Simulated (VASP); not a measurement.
# Co (P6_3/mmc) in VASP: single point with PBE

Aim: the single point of Co with PBE.

All numbers are computed with VASP 6.6.1; they aren't measurements. Logs are shortened: lines on timing, memory, paths and dates and some standing lists are left out, and cuts for length are marked.

### 1 The cell of the first run

The structure is hexagonal, space group P6_3/mmc (No. 194). Conventional cell: a = 2.519 Å, b = 2.519 Å, c = 4.091 Å, α = 90.00°, β = 90.00°, γ = 120.00°. Co (site symmetry -6m2) has 12 Co at 2.51 to 2.52 Å within 3.3 Å.

### 2 Single point, PBE

File INCAR:

```
PREC = Accurate
ENCUT = 600
EDIFF = 1E-6
ISMEAR = -1
SIGMA = 0.1
LREAL = False
LASPH = True
NELM = 120
ALGO = Normal
ISIF = 2
LWAVE = False
LCHARG = False
GGA = PE
NBANDS = 26
ISYM = 0
GGA_COMPAT = False
```

File KPOINTS:

```
Automatic mesh
0
Gamma
  11 6 6
```

File POSCAR:

```
Co
1.0
   -2.5190008700      0.0000000000      0.0000000000
    1.2595004300     -2.1815187500     -4.0910000000
    1.2595004300     -2.1815187500      4.0910000000
Co
4
Direct
    0.6666666700      0.5416666700      0.7916666700
    0.6666666700      0.0416666700      0.2916666700
    0.3333333300      0.9583333300      0.7083333300
    0.3333333300      0.4583333300      0.2083333300
```

Potentials or basis: VASP PAW PBE potentials, release 64 (Co).

Command:

```console
cat potpaw_PBE.64/Co/POTCAR > POTCAR
mpirun -np 1 vasp_std > vasp.out
```

OUTCAR:

```text
PREC = Accurate
   ENCUT = 600
   EDIFF = 1E-6
   ISMEAR = -1
   LREAL = False
   LASPH = True
   NELM = 120
   ISIF = 2
   GGA = PE
   ISYM = 0

 ion  position               nearest neighbor table
   1  0.667  0.542  0.792-   3 2.51   4 2.51   3 2.51   4 2.51   4 2.51   3 2.51   2 2.52   2 2.52
                             2 2.52   2 2.52
   2  0.667  0.042  0.292-   3 2.51   4 2.51   4 2.51   3 2.51   3 2.51   4 2.51   1 2.52   1 2.52
                             1 2.52   1 2.52
   3  0.333  0.958  0.708-   1 2.51   2 2.51   1 2.51   2 2.51   1 2.51   2 2.51   4 2.52   4 2.52
                             4 2.52   4 2.52
   4  0.333  0.458  0.208-   1 2.51   2 2.51   2 2.51   1 2.51   2 2.51   1 2.51   3 2.52   3 2.52
                             3 2.52   3 2.52

IMPORTANT INFORMATION: All symmetrisations will be switched off!
NOSYMM: (Re-)initialisation of all symmetry stuff for point group C_1.

----------------------------------------------------------------------------------------

                                     Primitive cell

  volume of cell :      44.9621

  direct lattice vectors                    reciprocal lattice vectors
    -2.519000870  0.000000000  0.000000000    -0.396982793 -0.229198121  0.000000000
     1.259500430 -2.181518750 -4.091000000     0.000000000 -0.229198122 -0.122219506
     1.259500430 -2.181518750  4.091000000     0.000000000 -0.229198122  0.122219506

  length of vectors
     2.519000870  4.804336207  4.804336207     0.458396244  0.259748699  0.259748699

  position of ions in fractional coordinates (direct lattice)
     0.666666670  0.541666670  0.791666670
     0.666666670  0.041666670  0.291666670
     0.333333330  0.958333330  0.708333330
     0.333333330  0.458333330  0.208333330

  ion indices of the primitive-cell ions
   primitive index   ion index
                 1           1
                 2           2
                 3           3
                 4           4

----------------------------------------------------------------------------------------

 KPOINTS: Automatic mesh

Automatic generation of k-mesh.
 Grid dimensions read from file:
 generate k-points for:   11    6    6

 Generating k-lattice:

  Cartesian coordinates                     Fractional coordinates (reciprocal lattice)
    -0.036089345 -0.020836193  0.000000000     0.090909091  0.000000000  0.000000000
     0.000000000 -0.038199687 -0.020369918     0.000000000  0.166666667  0.000000000
     0.000000000 -0.038199687  0.020369918     0.000000000  0.000000000  0.166666667

  Length of vectors
     0.041672386  0.043291450  0.043291450

  Shift w.r.t. Gamma in fractional coordinates (k-lattice)
     0.000000000  0.000000000  0.000000000

 -----------------------------------------------------------------------------
|                                                                             |
|           W    W    AA    RRRRR   N    N  II  N    N   GGGG   !!!           |
|           W    W   A  A   R    R  NN   N  II  NN   N  G    G  !!!           |
|           W    W  A    A  R    R  N N  N  II  N N  N  G       !!!           |
|           W WW W  AAAAAA  RRRRR   N  N N  II  N  N N  G  GGG   !            |
|           WW  WW  A    A  R   R   N   NN  II  N   NN  G    G                |
|           W    W  A    A  R    R  N    N  II  N    N   GGGG   !!!           |
|                                                                             |
|     Your reciprocal lattice and k-lattice belong to different lattice       |
|     classes:                                                                |
|                                                                             |
|        The reciprocal lattice is face-centered orthorhombic,                |
|        whereas your k-lattice is base-centered monoclinic.                  |
|                                                                             |
|     Results are often still useful ...                                      |
|                                                                             |
 -----------------------------------------------------------------------------

 WARNING: IBZKPT: internal override: KBLOWUP is changed to .FALSE.
      ... skipping the blow-up phase ...

 Subroutine IBZKPT returns following result:
 ===========================================

 Found    200 irreducible k-points:

 Following reciprocal coordinates:
            Coordinates               Weight
  0.000000  0.000000  0.000000      1.000000
  0.090909  0.000000  0.000000      2.000000
  0.181818 -0.000000 -0.000000      2.000000
  0.272727  0.000000  0.000000      2.000000
  0.363636  0.000000  0.000000      2.000000
  0.454545 -0.000000 -0.000000      2.000000
[... 16 lines left out ...]
  0.454545  0.333333 -0.000000      2.000000
 -0.454545  0.333333 -0.000000      2.000000
 [... further k-points ...]
   k-points           NKPTS =    200   k-points in BZ     NKDIM =    200   number of bands    NBANDS=     26
   number of dos      NEDOS =    301   number of ions     NIONS =      4
   total plane-waves  NPLWV =  32000
   dimension x,y,z NGX =    20 NGY =   40 NGZ =   40
   dimension x,y,z NGXF=    40 NGYF=   80 NGZF=   80
   ions per type =               4
   NGX,Y,Z   is equivalent  to a cutoff of  13.20, 13.84, 13.84 a.u.
   NGXF,Y,Z  is equivalent  to a cutoff of  26.40, 27.68, 27.68 a.u.
 SYSTEM =  unknown system
   PREC   = accura    normal or accurate (medium, high low for compatibility)
   ISTART =      0    job   : 0-new  1-cont  2-samecut
   ICHARG =      2    charge: 1-file 2-atom 10-const
   ISPIN  =      1    spin polarized calculation?
   LNONCOLLINEAR =      F non collinear calculations
   LSORBIT =      F    spin-orbit coupling
   LASPH  =      T    aspherical Exc in radial PAW
   ENCUT  =  600.0 eV  44.10 Ry    6.64 a.u.   5.03  9.60  9.60*2*pi/ulx,y,z
   NELM   =    120;   NELMIN=  2; NELMDL= -5     # of ELM steps
   EDIFF  = 0.1E-05   stopping-criterion for ELM
   LREAL  =      F    real-space projection
   EDIFFG = 0.1E-04   stopping-criterion for IOM
   NSW    =      0    number of steps for IOM
   IBRION =     -1    ionic relax: 0-MD 1-quasi-New 2-CG
   NFREE  =      0    steps in history (QN), initial steepest desc. (CG)
   ISIF   =      2    stress and relaxation
   ISYM   =      0    0-nonsym 1-usesym 2-fastsym
   POTIM  = 0.5000    time-step for ionic-motion
   TEBEG  =    0.0;   TEEND  =   0.0 temperature during run
   PSTRESS=    0.0 pullay stress
   NELECT =      36.0000    total number of electrons
   NUPDOWN=      -1.0000    fix difference up-down
   EMIN   =  10.00;   EMAX   =-10.00  energy-range for DOS
   EFERMI =   0.00;   METHOD = LEGACY
   ISMEAR =    -1;   SIGMA  =   0.10  broadening in eV -4-tet -1-fermi 0-gaus
   EFERMI_NEDOS =   21; number of points for ismear=-14 and -15
   IALGO  =     38    algorithm
   IMIX   =      4    mixing-type and parameters
     AMIX     =   0.40;   BMIX     =  1.00
     AMIX_MAG =   1.60;   BMIX_MAG =  1.00
  volume/ion in A,a.u.               =      11.24        75.85
  Fermi-wavevector in a.u.,A,eV,Ry     =   1.520174  2.872713 31.442115  2.310930
  Thomas-Fermi vector in A             =   2.629061
   LORBIT       =      0    0 simple, 1 ext, 2 COOP (PROOUT), +10 PAW based schemes
   GGA     = PE    functional components
   LHFCALC =     F    Hartree Fock is set to
   AEXX    =    0.0000 exact exchange contribution
   IVDW    =     0    specifies the selected vdW correction
   LEPSILON=     F    determine dielectric tensor
   LRPA    =     F    only Hartree local field effects (RPA)
 non-spin polarized calculation
  energy-cutoff  :      600.00
  volume of cell :       44.96
 maximum number of plane-waves:      1522
   NGX = 11   NGY = 19   NGZ = 19

 number of electron      36.0000005 magnetization

 Free energy of the ion-electron system (eV)
  ---------------------------------------------------
  ext. energy  EPLUGINS =         0.00000000
  ---------------------------------------------------
  free energy    TOTEN  =       -27.24745881 eV

  energy without entropy =      -26.84580333  energy(sigma->0) =      -27.04663107

 E-fermi :   9.6254     XC(G=0): -13.2129

 val. band max:        9.6251210335   @ k =   0.2727   0.3333  -0.0000
 cond. band min:       9.6264862672   @ k =   0.0000   0.1667   0.3333
 fundamental gap:      0.0013652337
 Fermi energy:         9.6254036385

 k-point     1 :       0.0000    0.0000    0.0000
  band No.  band energies     occupation
      1       1.0474      2.00000
      2       5.2343      2.00000
      3       5.4370      2.00000
      4       5.4370      2.00000
      5       6.7627      2.00000
      6       6.7627      2.00000
[... 18 lines left out ...]
     25      16.1778      0.00000
     26      17.0979      0.00000

 k-point     2 :       0.0909    0.0000    0.0000
  band No.  band energies     occupation
      1       1.3301      2.00000
      2       5.4126      2.00000
      3       5.5644      2.00000
      4       5.5644      2.00000
      5       6.8439      2.00000
      6       6.8439      2.00000
[... 18 lines left out ...]
     25      16.2189      0.00000
     26      17.5693      0.00000

 k-point     3 :       0.1818   -0.0000   -0.0000
  band No.  band energies     occupation
      1       2.1456      2.00000
      2       5.8428      2.00000
      3       5.8731      2.00000
      4       5.8731      2.00000
      5       7.0291      2.00000
      6       7.0292      2.00000
[... 572 lines left out ...]
 k-point    23 :       0.4545    0.3333   -0.0000
  band No.  band energies     occupation
      1       5.3910      2.00000
      2       5.7374      2.00000
      3       5.9429      2.00000
      4       6.1802      2.00000
      5       6.4997      2.00000
      6       6.6123      2.00000
[... 18 lines left out ...]
     25      18.1924      0.00000
     26      18.2768      0.00000

 k-point    24 :      -0.4545    0.3333   -0.0000
  band No.  band energies     occupation
      1       5.3322      2.00000
      2       5.8973      2.00000
      3       6.2504      2.00000
      4       6.2681      2.00000
      5       6.4040      2.00000
      6       6.6869      2.00000
[... 18 lines left out ...]
     25      17.5771      0.00000
     26      18.2865      0.00000

 [... further k-points ...]

------------------------ aborting loop because EDIFF is reached ----------------------------------------

  FORCE on cell =-STRESS in cart. coord.  units (eV):
  Direction    XX          YY          ZZ          XY          YZ          ZX
  --------------------------------------------------------------------------------------
  -------------------------------------------------------------------------------------
  Total       -4.5615833     -4.5536354     -5.2065688     -0.0119324     -0.0000211      0.0000015
  in kB     -162.5471825   -162.2639683   -185.5305568     -0.4251997     -0.0007513      0.0000545
  external PRESSURE =    -170.1139025 kB  Pullay stress =       0.0000000 kB

 VOLUME and BASIS-vectors are now :
 -----------------------------------------------------------------------------
  energy-cutoff  :      600.00
  volume of cell :       44.96
      direct lattice vectors                 reciprocal lattice vectors
    -2.519000870  0.000000000  0.000000000    -0.396982793 -0.229198121  0.000000000
     1.259500430 -2.181518750 -4.091000000     0.000000000 -0.229198122 -0.122219506
     1.259500430 -2.181518750  4.091000000     0.000000000 -0.229198122  0.122219506

 POSITION                                       TOTAL-FORCE (eV/Angst)
 -----------------------------------------------------------------------------------
     -0.00000     -2.90869      1.02275         0.001306     -0.002750     -0.000011
     -1.25950     -0.72717      1.02275         0.001303     -0.002725      0.000006
      1.25950     -3.63586     -1.02275        -0.001305      0.002739     -0.000003
     -0.00000     -1.45435     -1.02275        -0.001305      0.002736      0.000009
 -----------------------------------------------------------------------------------
    total drift:                                0.000001     -0.000001     -0.000013

  FREE ENERGIE OF THE ION-ELECTRON SYSTEM (eV)
  ---------------------------------------------------
  free  energy   TOTEN  =       -27.2474588095 eV

  energy  without entropy=      -26.8458033254  energy(sigma->0) =      -27.04663107
```

Run time: 3.7 min. Hardware: 1 thread of Oxide Virtual Turin-like, shared host; peak memory 0.3 GiB.

What came out:

* Free energy: -27.2475 eV
* Pressure: -17.0 GPa
* Largest force: 0.003 eV/Å
* Band gap on the k mesh: zero (bands 18 and 19 overlap by 0.79 eV)

Forces on the atoms (eV/Å):
```
Co   0.001 -0.003  0.000
Co   0.001 -0.003  0.000
Co  -0.001  0.003  0.000
Co  -0.001  0.003  0.000
```

Stress tensor (GPa, compression positive):
```
-16.25  -0.04   0.00
 -0.04 -16.23   0.00
  0.00   0.00 -18.55
```

Levels at points of the mesh, in eV from the Fermi level:
```csv
k point,band 15,band 16,band 17,band 18,band 19,band 20,band 21,band 22
"(0.00, 0.00, 0.00)",-0.86,-0.28,-0.28,-0.01,0.11,0.11,0.34,0.34
"(0.00, 0.50, 0.00)",-0.76,-0.76,-0.55,-0.55,-0.49,-0.49,0.14,0.14
"(0.00, 0.00, 0.50)",-0.76,-0.76,-0.55,-0.55,-0.49,-0.49,0.14,0.14
"(0.00, 0.50, 0.50)",-1.31,-0.20,-0.20,-0.20,-0.20,0.25,0.32,0.39
```

Caveat: the cell stands under tension; the run has no spin polarisation. Spin polarisation is off, so any magnetic state and its effect on volume and gap are missing.
